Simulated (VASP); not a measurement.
Crystal: VSi (rocksalt type).

```
V Si
1.0
     0.00000    2.43158    2.43158
     2.43158    0.00000    2.43158
     2.43158    2.43158    0.00000
V Si
1 1
Direct
  0.00000 0.00000 0.00000
  0.50000 0.50000 0.50000
```

```yaml
Program: VASP 6.6.1
Task: relaxation of cell and atoms
Functional: LDA
Potentials_or_basis: VASP PAW LDA potentials, release 64 (V_sv, Si)
Cutoff: 600 eV
k_mesh: 14 × 14 × 14
Occupations: fermi-dirac, width 0.1 eV
Spin: no spin polarisation
```

At the start: pressure -6.0 GPa; volume 14.38 Å³/atom.

Task: Where does the relaxation end?

Result: Over 3 steps the energy falls by 11.3 meV/atom and the volume is 13.79 Å³/atom (-4.1 %); space group Fm-3m (No. 225, to 0.1 Å) before and after.

Step by step:
```csv
step,energy change (eV),largest force (eV/Å),pressure (GPa),volume (Å³)
1,0.0000,0.0000,-5.99,28.75
2,-0.0036,0.0000,6.26,26.57
3,-0.0227,0.0000,-0.05,27.59
```

Final structure:
```xyz
2
Lattice="0.0000 2.3982 2.3982 2.3982 0.0000 2.3982 2.3982 2.3982 0.0000" Properties=species:S:1:pos:R:3 pbc="T T T"
V     0.0000    0.0000    0.0000
Si    2.3982    2.3982    2.3982
```

Caveat: an odd number of electrons without spin polarisation forces a metal; a magnetic or distorted state may lie lower.

Cost: the LDA cell relaxation behind this (2 atoms in its input) took 71 s (wall time) on one MPI rank of Intel Xeon 8481C. The command was `mpirun -np 1 vasp_std > vasp.out`. The host was shared with other jobs.
